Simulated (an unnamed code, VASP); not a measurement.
Mn2Ni in VASP and in the unnamed code

```xyz
3
Lattice="0.0000 2.5968 2.5968 2.5968 0.0000 2.5968 2.5968 2.5968 0.0000" Properties=species:S:1:pos:R:3 pbc="T T T"
Mn    1.2984    1.2984    1.2984
Mn    3.8952    3.8952    3.8952
Ni    0.0000    0.0000    0.0000
```

Alike in both runs: task relaxation of cell and atoms; functional PBE; k mesh 6 × 6 × 6; occupations gaussian, width 0.1 eV; collinear spin.

```csv
,VASP,unnamed code
version,VASP 6.6.1,unnamed code
potentials or method,"VASP PAW PBE potentials, release 64 (Mn_pv, Ni), cutoff 600 eV","scalar-relativistic, plane waves, PAW"
valence electrons in the cell,36,48
```

```tsv
	VASP	unnamed code	unnamed code less VASP
gap on the k mesh at the Fermi level, each at its own relaxed structure (eV)	none	none	-
net moment per atom (μB)	2.69	2.68	-0.012
size of the moment on the site where the two differ most (μB)	3.58	3.46	-0.114
relaxed volume (Å³/atom)	15.31	15.25	-0.054
relaxed cell length with the largest relative difference (Å)	4.020	4.015	-0.0047
```

Site moments also hang on the region over which each program counts them. A gap of «none» marks a metal or a gap that the smearing closes. VASP's potentials hold 36 valence electrons a cell and the unnamed code's 48, so a difference there can come from the potentials and not from the codes.

Noted on VASP's run: the volume moved by over 15 %.

Cost of the runs:

|  | VASP | unnamed code |
| --- | --- | --- |
| wall time | not given | 31 s |
| run on | 1 core | 1 thread |
| processor | Intel Xeon 8259CL | Arm Neoverse V1 |
| launch command | `mpirun -np 1 vasp_std > vasp.out` | `dft run input.yaml --threads 1 --pin off --max-ram 2560MiB --backend cpu --events-out ev --progress --plain --runs-dir out` |

Each time is that of a single run on a shared host, so it is rough. The unnamed code's time covers its whole relaxation, of 8 steps. The unnamed code was a development build.
